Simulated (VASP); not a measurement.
Al: single point with r2SCAN

Al:

```
CELL_PARAMETERS angstrom
-0.02046 1.97065 2.04383
2.00266 0.00997 2.01341
2.05929 1.99687 -0.04667
ATOMIC_POSITIONS crystal
Al 0.00000 0.00000 0.00000
```

```yaml
Program: VASP 6.6.1
Task: single point
Functional: r2SCAN
Potentials_or_basis: VASP PAW PBE potentials, release 64 (Al)
Cutoff: 520 eV
k_mesh: 13 × 13 × 12
Occupations: fermi-dirac, width 0.05 eV
Spin: no spin polarisation
Dipole_correction: no
Further_INCAR_settings: ALGO = Normal; EDIFF = 1e-07; NBANDS = 8
```

| Quantity | Value |
| --- | --- |
| Pressure | -3.5 GPa |
| Band gap on the k mesh | zero (an odd number of electrons rules out a gap without spin polarisation) |

Stress tensor (GPa, compression positive):
```
-3.75 -0.42  1.05
-0.42 -2.49  1.43
 1.05  1.43 -4.37
```

Levels at points of the mesh, in eV from the Fermi level:
```tsv
k point	band 1	band 2	band 3	band 4	band 5
(0.00, 0.00, 0.00)	-11.82	12.48	13.56	13.87	14.25
(0.00, 0.00, 0.50)	-5.16	-4.93	12.20	12.47	12.64
```

It took 3.8 min on 1 thread of Intel(R) Xeon(R) Platinum 8488C (Sapphire Rapids) (shared host), peak memory 0.22 GiB.

Caveat: the cell stands under tension; the PAW data sets were made with another functional, which shifts forces and pressure a little.
